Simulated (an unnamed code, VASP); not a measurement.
# Two plane-wave programs on CoO

```
Co O
1.0
     0.00000    2.05077    2.05077
     2.05077    0.00000    2.05077
     2.05077    2.05077    0.00000
Co O
1 1
Cartesian
  0.0000 0.0000 0.0000
  2.0508 2.0508 2.0508
```

Alike in both runs: task relaxation of cell and atoms; functional PBE; k mesh 18 × 18 × 18; occupations gaussian, width 0.1 eV; no spin polarisation.

|  | VASP | unnamed code |
| --- | --- | --- |
| version | VASP 6.6.1 | unnamed code |
| potentials or method | VASP PAW PBE potentials, release 64 (Co, O) | scalar-relativistic, plane waves, PAW |
| plane-wave cutoff (eV) | 600 | 420 |
| valence electrons in the cell | 15 | 23 |

The unnamed code gave:

| Quantity | Value |
| --- | --- |
| gap on the k mesh at the Fermi level, each at its own relaxed structure (eV) | none |
| relaxed volume (Å³/atom) | 8.63 |
| relaxed length of the cell vector where the two differ most in proportion (Å) | 2.901 |

Task: What did VASP give for the same quantities?

Result: gap on the k mesh at the Fermi level, each at its own relaxed structure (eV): none; relaxed volume (Å³/atom): 8.62; relaxed length of the cell vector where the two differ most in proportion (Å): 2.900.

A gap of «none» marks a metal or a gap that the smearing closes. VASP's potentials hold 15 valence electrons a cell and the unnamed code's 23, so a difference there can come from the potentials and not from the codes.

Cost of the runs:

|  | VASP | unnamed code |
| --- | --- | --- |
| wall time | not given | 14 s |
| run on | 1 core | 1 thread |
| processor | Intel Xeon 8481C | Intel Xeon Platinum 8259CL (Skylake/Cascade Lake) |
| launch command | `mpirun -np 1 vasp_std > vasp.out` | `dft run input.yaml --threads 1 --pin off --max-ram 3072MiB --backend cpu --events-out ev --progress --plain --runs-dir out` |

Each time is that of a single run on a host shared with other jobs, which can slow it. The unnamed code's time covers its whole relaxation, of 4 steps. The unnamed code was a development build. These times show the scale of the cost.
